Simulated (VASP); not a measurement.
Set up this calculation in VASP 6.6.1, as the native input.

```yaml
Task: single point
Functional: LDA
Potentials_or_basis: VASP PAW LDA potentials, release 64 (B, N)
Cutoff: 600 eV
k_mesh: 12 × 12 × 6
Occupations: gaussian, width 0.05 eV
Spin: no spin polarisation
Dipole_correction: no
Further_INCAR_settings: ALGO = Normal; EDIFF = 1e-06; NBANDS = 16
```

The structure of BN lies in POSCAR:

```
BN
1.0
    2.7181838759      0.0000000000      0.0000000000
   -1.3590919380      2.3540162887      0.0000000000
    0.0000000000      0.0000000000      3.5980599965
B N
2 2
Direct
    0.6666666667      0.3333333333      0.9727640110
    0.3333333333      0.6666666667      0.4727640110
    0.6666666667      0.3333333333      0.6252912690
    0.3333333333      0.6666666667      0.1252912690
```

This cell differs from its parent crystal: atoms shifted along a free coordinate, c/a of the conventional cell at fixed volume 1.3237.

The input as run:

INCAR

```
SYSTEM = BN
ALGO     = Normal         ! electronic algorithm
EDIFF    = 1E-6           ! SCF threshold, eV
ENCUT    = 600            ! plane-wave cutoff, eV
GGA_COMPAT= .FALSE.      
ISIF     = 2              ! what is computed and relaxed
ISMEAR   = 0              ! smearing method
LASPH    = .TRUE.         ! aspherical terms in the spheres
LCHARG   = .FALSE.        ! write CHGCAR
LREAL    = .FALSE.        ! projectors in reciprocal space
LWAVE    = .FALSE.        ! write WAVECAR
NBANDS   = 16             ! bands
NELM     = 120            ! most SCF steps
PREC     = Accurate       ! precision mode
SIGMA    = 0.05           ! smearing width, eV
```

KPOINTS

```
k-points
0
G
  12 12 6
  0 0 0
```

Potentials or basis: VASP PAW LDA potentials, release 64 (B, N).

Command:

```sh
$ cat potpaw_LDA.64/B/POTCAR potpaw_LDA.64/N/POTCAR > POTCAR
$ mpirun -np 1 vasp_std > vasp.out
```

Results of the run:

The pressure is 58.3 GPa and the largest force is 10.299 eV/Å. The band gap on the k mesh is 4.27 eV (least direct gap 4.93 eV).

Caveat: the stress differs along the axes, from -53 to 282 GPa; forces of over 1 eV/Å act on the atoms, so gaps and moduli don't describe the material at rest.

Run time: 15 s on 1 thread of Intel Xeon 8481C (shared host), peak memory 0.15 GiB.
